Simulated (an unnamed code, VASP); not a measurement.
# One calculation of TaF, two programs

```
CELL_PARAMETERS angstrom
2.78624 0.00000 0.00000
0.00000 2.78624 0.00000
0.00000 0.00000 4.11441
ATOMIC_POSITIONS crystal
Ta 0.50000 0.50000 0.09224
F 0.50000 0.50000 0.59224
```

Alike in both runs: functional PBE; k mesh 7 × 7 × 5; occupations gaussian, width 0.2 eV; no spin polarisation.

The unnamed code relaxed the structure, and its values are those at the end. VASP's run is a single point on that final structure, the one shown.

|  | VASP | unnamed code |
| --- | --- | --- |
| version | VASP 6.6.1 | unnamed code |
| potentials or method | VASP PAW PBE potentials, release 64 (Ta_pv, F) | scalar-relativistic, plane waves, PAW |
| plane-wave cutoff (eV) | 600 | 420 |
| valence electrons in the cell | 18 | 20 |

|  | VASP | unnamed code | unnamed code less VASP |
| --- | --- | --- | --- |
| gap on the k mesh at the Fermi level (eV) | none | none | - |
| pressure (GPa) | -0.3 | -0.2 | +0.07 |

A gap of «none» marks a metal or a gap that the smearing closes. With one functional, cell and mesh, what is left measures potentials, basis and numerics. VASP's potentials hold 18 valence electrons a cell and the unnamed code's 20, so a difference there can come from the potentials and not from the codes.

Neither program's run includes spin-orbit coupling.

Cost of the runs:

- unnamed code: 12 s of wall time on 1 thread of an Arm Neoverse V2, started by `dft run input.yaml --threads 1 --pin off --max-ram 2560MiB --backend cpu --events-out ev --progress --plain --runs-dir out`.

Each time is that of a single run on a shared host, so it is rough. The unnamed code's time covers its whole relaxation, of 7 steps. The unnamed code was a development build.
